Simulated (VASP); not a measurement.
# Al4ZnO7 (a cell with a defect) in VASP: further runs

Al4ZnO7 (a cell with a defect) is run at these levels: PBEsol; tasks: single point.

All numbers are computed with VASP 6.6.1; they aren't measurements. Logs are shortened: lines on timing, memory, paths and dates and some standing lists are left out, and cuts for length are marked.

### 1 The cell of the first run

The cell holds a defect, 12 atoms: a = 5.721 Å, b = 5.721 Å, c = 5.721 Å, α = 60.00°, β = 60.00°, γ = 60.00°.

### 2 Single point, PBEsol

Contents of INCAR:

```
SYSTEM = Al4ZnO7
ALGO = Normal
EDIFF = 1E-6
ENCUT = 520
GGA = PS
GGA_COMPAT = .False.
ISIF = 2
ISMEAR = -1
LASPH = .True.
LCHARG = .False.
LREAL = .False.
LWAVE = .False.
NBANDS = 45
NELECT = 68.0
NELM = 120
PREC = Accurate
SIGMA = 0.05
```

Contents of KPOINTS:

```
Automatic mesh
0
Gamma
  2 2 2
  0.5 0.5 0.5
```

Contents of POSCAR:

```
Al4ZnO7
1.0
    0.0000000000      4.0454030000      4.0454030000
    4.0454030000      0.0000000000      4.0454030000
    4.0454030000      4.0454030000      0.0000000000
Zn Al O
1 4 7
Direct
    0.8704660000      0.8747390000      0.8788590000
    0.5045200000      0.4942100000      0.5007050000
    0.5017660000      0.5060060000      0.9997520000
    0.4980340000      0.0059550000      0.4928910000
    0.0036020000      0.4923050000      0.4962610000
    0.2589520000      0.2600930000      0.7069910000
    0.2653770000      0.7148520000      0.2611390000
    0.7167990000      0.2633460000      0.2593940000
    0.7353580000      0.7390030000      0.2942300000
    0.7361380000      0.7350420000      0.7385730000
    0.7406490000      0.2922820000      0.7341890000
    0.2952580000      0.7374170000      0.7325550000
```

Potentials or basis: VASP PAW PBE potentials, release 64 (Zn, Al, O).

Started as:

```sh
$ cat potpaw_PBE.64/Zn/POTCAR potpaw_PBE.64/Al/POTCAR potpaw_PBE.64/O/POTCAR > POTCAR
$ mpirun -np 1 vasp_std > vasp.out
```

OUTCAR:

```text
SYSTEM = Al4ZnO7
   EDIFF = 1E-6
   ENCUT = 520
   GGA = PS
   ISIF = 2
   ISMEAR = -1
   LASPH = .True.
   LREAL = .False.
   NELECT = 68.0
   NELM = 120
   PREC = Accurate

 ion  position               nearest neighbor table
   1  0.870  0.875  0.879-  10 1.94   9 1.94  11 1.95  12 1.98
   2  0.505  0.494  0.501-  11 1.91   8 1.92  12 1.93   9 1.93   7 1.94   6 1.95   4 2.83   5 2.84
                             3 2.84   3 2.88   5 2.88   4 2.89
   3  0.502  0.506  1.000-  10 1.88   7 1.91  12 1.92   8 1.92  11 1.94   2 2.84   4 2.84   5 2.85
                             5 2.88   4 2.88   2 2.88
   4  0.498  0.006  0.493-   9 1.89   6 1.90  12 1.92   8 1.93  10 1.96   5 2.81   2 2.83   3 2.84
                             3 2.88   2 2.89   5 2.92
   5  0.004  0.492  0.496-  11 1.88   6 1.89   9 1.91   7 1.96  10 1.97   4 2.81   2 2.84   3 2.85
                             3 2.88   2 2.88   4 2.92
   6  0.259  0.260  0.707-   5 1.89   4 1.90   2 1.95
   7  0.265  0.715  0.261-   3 1.91   2 1.94   5 1.96
   8  0.717  0.263  0.259-   2 1.92   3 1.92   4 1.93
   9  0.735  0.739  0.294-   4 1.89   5 1.91   2 1.93   1 1.94
  10  0.736  0.735  0.739-   3 1.88   1 1.94   4 1.96   5 1.97
  11  0.741  0.292  0.734-   5 1.88   2 1.91   3 1.94   1 1.95
  12  0.295  0.737  0.733-   4 1.92   3 1.92   2 1.93   1 1.98

  LATTYP: Found a face centered cubic cell.
 ALAT       =     8.0908060000

  Lattice vectors:

 A1 = (   0.0000000000,   4.0454030000,   4.0454030000)
 A2 = (   4.0454030000,   0.0000000000,   4.0454030000)
 A3 = (   4.0454030000,   4.0454030000,   0.0000000000)

Analysis of symmetry for initial positions (statically):
[... 5 lines left out ...]
 face centered cubic supercell.

 Subroutine GETGRP returns: Found  1 space group operations
 (whereof  1 operations were pure point group operations)
 out of a pool of 48 trial point group operations.

The static configuration has the point symmetry C_1 .

Analysis of symmetry for dynamics (positions and initial velocities):
[... 5 lines left out ...]
 face centered cubic supercell.

 Subroutine GETGRP returns: Found  1 space group operations
 (whereof  1 operations were pure point group operations)
 out of a pool of 48 trial point group operations.

The dynamic configuration has the point symmetry C_1 .

 Subroutine INISYM returns: Found  1 space group operations
 (whereof  1 operations are pure point group operations),
 and found     1 'primitive' translations

----------------------------------------------------------------------------------------

                                     Primitive cell

  volume of cell :     132.4083

  direct lattice vectors                    reciprocal lattice vectors
     0.000000000  4.045403000  4.045403000    -0.123597080  0.123597080  0.123597080
     4.045403000  0.000000000  4.045403000     0.123597080 -0.123597080  0.123597080
     4.045403000  4.045403000  0.000000000     0.123597080  0.123597080 -0.123597080

  length of vectors
     5.721063788  5.721063788  5.721063788     0.214076423  0.214076423  0.214076423

  position of ions in fractional coordinates (direct lattice)
     0.870466000  0.874739000  0.878859000
     0.504520000  0.494210000  0.500705000
     0.501766000  0.506006000  0.999752000
     0.498034000  0.005955000  0.492891000
     0.003602000  0.492305000  0.496261000
     0.258952000  0.260093000  0.706991000
     0.265377000  0.714852000  0.261139000
     0.716799000  0.263346000  0.259394000
     0.735358000  0.739003000  0.294230000
     0.736138000  0.735042000  0.738573000
     0.740649000  0.292282000  0.734189000
     0.295258000  0.737417000  0.732555000

  ion indices of the primitive-cell ions
   primitive index   ion index
                 1           1
                 2           2
                 3           3
                 4           4
                 5           5
                 6           6
                 7           7
                 8           8
                 9           9
                10          10
                11          11
                12          12

----------------------------------------------------------------------------------------

 KPOINTS: Automatic mesh

Automatic generation of k-mesh.
 Grid dimensions read from file:
 generate k-points for:    2    2    2

 Generating k-lattice:

  Cartesian coordinates                     Fractional coordinates (reciprocal lattice)
    -0.061798540  0.061798540  0.061798540     0.500000000  0.000000000  0.000000000
     0.061798540 -0.061798540  0.061798540     0.000000000  0.500000000  0.000000000
     0.061798540  0.061798540 -0.061798540     0.000000000  0.000000000  0.500000000

  Length of vectors
     0.107038211  0.107038211  0.107038211

  Shift w.r.t. Gamma in fractional coordinates (k-lattice)
     0.500000000  0.500000000  0.500000000

 Subroutine IBZKPT returns following result:
 ===========================================

 Found     16 irreducible k-points:

 Following reciprocal coordinates:
            Coordinates               Weight
  0.250000  0.250000  0.250000      2.000000
  0.250000  0.000000  0.000000      2.000000
  0.000000  0.000000 -0.250000      2.000000
  0.000000  0.250000  0.000000      2.000000
 -0.250000  0.250000  0.250000      2.000000
  0.250000 -0.250000  0.250000      2.000000
[... 8 lines left out ...]
  0.000000  0.250000  0.500000      2.000000
  0.500000  0.250000  0.000000      2.000000
   k-points           NKPTS =     16   k-points in BZ     NKDIM =     16   number of bands    NBANDS=     45
   number of dos      NEDOS =    301   number of ions     NIONS =     12
   total plane-waves  NPLWV = 110592
   dimension x,y,z NGX =    48 NGY =   48 NGZ =   48
   dimension x,y,z NGXF=    96 NGYF=   96 NGZF=   96
   ions per type =               1   4   7
   NGX,Y,Z   is equivalent  to a cutoff of  13.95, 13.95, 13.95 a.u.
   NGXF,Y,Z  is equivalent  to a cutoff of  27.90, 27.90, 27.90 a.u.
 SYSTEM =  Al4ZnO7
   PREC   = accura    normal or accurate (medium, high low for compatibility)
   ISTART =      0    job   : 0-new  1-cont  2-samecut
   ICHARG =      2    charge: 1-file 2-atom 10-const
   ISPIN  =      1    spin polarized calculation?
   LNONCOLLINEAR =      F non collinear calculations
   LSORBIT =      F    spin-orbit coupling
   LASPH  =      T    aspherical Exc in radial PAW
   ENCUT  =  520.0 eV  38.22 Ry    6.18 a.u.  10.64 10.64 10.64*2*pi/ulx,y,z
   NELM   =    120;   NELMIN=  2; NELMDL= -5     # of ELM steps
   EDIFF  = 0.1E-05   stopping-criterion for ELM
   LREAL  =      F    real-space projection
   EDIFFG = 0.1E-04   stopping-criterion for IOM
   NSW    =      0    number of steps for IOM
   IBRION =     -1    ionic relax: 0-MD 1-quasi-New 2-CG
   NFREE  =      0    steps in history (QN), initial steepest desc. (CG)
   ISIF   =      2    stress and relaxation
   ISYM   =      2    0-nonsym 1-usesym 2-fastsym
   POTIM  = 0.5000    time-step for ionic-motion
   TEBEG  =    0.0;   TEEND  =   0.0 temperature during run
   PSTRESS=    0.0 pullay stress
   NELECT =      68.0000    total number of electrons
   NUPDOWN=      -1.0000    fix difference up-down
   EMIN   =  10.00;   EMAX   =-10.00  energy-range for DOS
   EFERMI =   0.00;   METHOD = LEGACY
   ISMEAR =    -1;   SIGMA  =   0.05  broadening in eV -4-tet -1-fermi 0-gaus
   EFERMI_NEDOS =   21; number of points for ismear=-14 and -15
   IALGO  =     38    algorithm
   IMIX   =      4    mixing-type and parameters
     AMIX     =   0.40;   BMIX     =  1.00
     AMIX_MAG =   1.60;   BMIX_MAG =  1.00
  volume/ion in A,a.u.               =      11.03        74.46
  Fermi-wavevector in a.u.,A,eV,Ry     =   1.311010  2.477450 23.384976  1.718747
  Thomas-Fermi vector in A             =   2.441501
   LORBIT       =      0    0 simple, 1 ext, 2 COOP (PROOUT), +10 PAW based schemes
   GGA     = PS    functional components
   LHFCALC =     F    Hartree Fock is set to
   AEXX    =    0.0000 exact exchange contribution
   IVDW    =     0    specifies the selected vdW correction
   LEPSILON=     F    determine dielectric tensor
   LRPA    =     F    only Hartree local field effects (RPA)
 non-spin polarized calculation
  energy-cutoff  :      520.00
  volume of cell :      132.41
 maximum number of plane-waves:      3590
 NGX is ok and might be reduce to    48
   NGX = 21   NGY = 21   NGZ = 21

 number of electron      67.9999999 magnetization

 Free energy of the ion-electron system (eV)
  ---------------------------------------------------
  ext. energy  EPLUGINS =         0.00000000
  ---------------------------------------------------
  free energy    TOTEN  =       -72.56163399 eV

  energy without entropy =      -72.56163399  energy(sigma->0) =      -72.56163399

 E-fermi :   7.4277     XC(G=0): -10.8984

 val. band max:        6.3481101541   @ k =   0.5000   0.2500   0.0000
 cond. band min:       8.4433987344   @ k =   0.2500   0.0000   0.0000
 fundamental gap:      2.0952885803
 Fermi energy:         7.4276704941

 k-point     1 :       0.2500    0.2500    0.2500
  band No.  band energies     occupation
      1     -16.1293      2.00000
      2     -14.5984      2.00000
      3     -14.5815      2.00000
      4     -14.3966      2.00000
      5     -13.5852      2.00000
      6     -12.5855      2.00000
[... 37 lines left out ...]
     44      13.2008      0.00000
     45      14.3561      0.00000

 k-point     2 :       0.2500    0.0000    0.0000
  band No.  band energies     occupation
      1     -16.1457      2.00000
      2     -14.6033      2.00000
      3     -14.5284      2.00000
      4     -14.4113      2.00000
      5     -13.5864      2.00000
      6     -12.5872      2.00000
[... 37 lines left out ...]
     44      13.8475      0.00000
     45      14.2868      0.00000

 k-point     3 :       0.0000    0.0000   -0.2500
  band No.  band energies     occupation
      1     -16.1398      2.00000
      2     -14.6851      2.00000
      3     -14.5055      2.00000
      4     -14.3508      2.00000
      5     -13.5916      2.00000
      6     -12.5939      2.00000
[... 37 lines left out ...]
     44      13.8411      0.00000
     45      14.2442      0.00000

 k-point     4 :       0.0000    0.2500    0.0000
  band No.  band energies     occupation
      1     -16.1373      2.00000
      2     -14.7032      2.00000
      3     -14.4899      2.00000
      4     -14.3507      2.00000
      5     -13.5970      2.00000
      6     -12.5856      2.00000
[... 517 lines left out ...]
     44      14.2828      0.00000
     45      14.4102      0.00000

 k-point    15 :       0.0000    0.2500    0.5000
  band No.  band energies     occupation
      1     -15.9837      2.00000
      2     -14.7739      2.00000
      3     -14.5986      2.00000
      4     -14.3625      2.00000
      5     -13.6299      2.00000
      6     -12.6436      2.00000
[... 37 lines left out ...]
     44      14.3234      0.00000
     45      14.5004      0.00000

 k-point    16 :       0.5000    0.2500    0.0000
  band No.  band energies     occupation
      1     -15.9940      2.00000
      2     -14.7168      2.00000
      3     -14.5411      2.00000
      4     -14.4721      2.00000
      5     -13.6314      2.00000
      6     -12.6443      2.00000
[... 37 lines left out ...]
     44      14.1711      0.00000
     45      14.6446      0.00000

------------------------ aborting loop because EDIFF is reached ----------------------------------------

  FORCE on cell =-STRESS in cart. coord.  units (eV):
  Direction    XX          YY          ZZ          XY          YZ          ZX
  --------------------------------------------------------------------------------------
  -------------------------------------------------------------------------------------
  Total       15.5060497     15.4924589     15.6002730      0.3396060     -0.4159413      0.0170212
  in kB      187.6274529    187.4630006    188.7675799      4.1093262     -5.0330032      0.2059613
  external PRESSURE =     187.9526778 kB  Pullay stress =       0.0000000 kB

 VOLUME and BASIS-vectors are now :
 -----------------------------------------------------------------------------
  energy-cutoff  :      520.00
  volume of cell :      132.41
      direct lattice vectors                 reciprocal lattice vectors
     0.000000000  4.045403000  4.045403000    -0.123597080  0.123597080  0.123597080
     4.045403000  0.000000000  4.045403000     0.123597080 -0.123597080  0.123597080
     4.045403000  4.045403000  0.000000000     0.123597080  0.123597080 -0.123597080

 POSITION                                       TOTAL-FORCE (eV/Angst)
 -----------------------------------------------------------------------------------
      7.09401      7.07672      7.06006        -0.189806      0.201322      0.249312
      4.02483      4.06654      4.04027        -0.918519     -1.632170     -1.235404
      6.09140      6.07425      4.07684         1.302101      1.204674     -1.301034
      2.01803      4.00869      2.03884         1.218548     -0.860809      1.188409
      3.99915      2.02215      2.00614        -0.812236      1.292804      1.912879
      3.91224      3.90763      2.09975        -0.157849      0.125301      0.725369
      3.94828      2.12997      3.96542        -0.370560      0.540443     -0.483843
      2.11469      3.94909      3.96508         0.573203     -0.232686     -0.418958
      4.17984      4.16510      5.96438        -0.229653      0.078699     -0.230325
      5.96137      5.96580      5.95152        -0.327224     -0.356015      0.092814
      4.15249      5.96631      4.17862         0.057972     -0.356960     -0.264653
      5.94663      4.15792      4.17759        -0.145976     -0.004602     -0.234567
 -----------------------------------------------------------------------------------
    total drift:                               -0.000211      0.000016     -0.000654

  FREE ENERGIE OF THE ION-ELECTRON SYSTEM (eV)
  ---------------------------------------------------
  free  energy   TOTEN  =       -72.5616339884 eV

  energy  without entropy=      -72.5616339873  energy(sigma->0) =      -72.56163399
```

It took 82 s on 1 thread of AMD EPYC 9R45 (Zen 5), shared host; peak memory 0.32 GiB.

Results:

| Quantity | Value |
| --- | --- |
| Free energy | -72.5616 eV |
| Largest force | 2.447 eV/Å |

Forces on the atoms (eV/Å):
```
Zn  -0.190  0.201  0.249
Al  -0.919 -1.632 -1.235
Al   1.302  1.205 -1.301
Al   1.219 -0.861  1.188
Al  -0.812  1.293  1.913
O   -0.158  0.125  0.725
O   -0.371  0.540 -0.484
O    0.573 -0.233 -0.419
O   -0.230  0.079 -0.230
O   -0.327 -0.356  0.093
O    0.058 -0.357 -0.265
O   -0.146 -0.005 -0.235
```

Levels at points of the mesh, in eV from the Fermi level:
| k point | band 32 | band 33 | band 34 | band 35 | band 36 | band 37 |
| --- | --- | --- | --- | --- | --- | --- |
| (0.25, 0.25, 0.25) | -3.83 | -3.73 | -2.07 | 1.18 | 3.10 | 3.43 |

Caveat: the k points lie up to 0.67 Å⁻¹ apart; the cell carries a net charge on a neutralising background, which shifts energy and pressure; the cell is charged against a uniform background, so pressure and absolute levels hang on convention; the PAW data sets were made with another functional, which shifts forces and pressure a little.

[end of part 1 of 2]
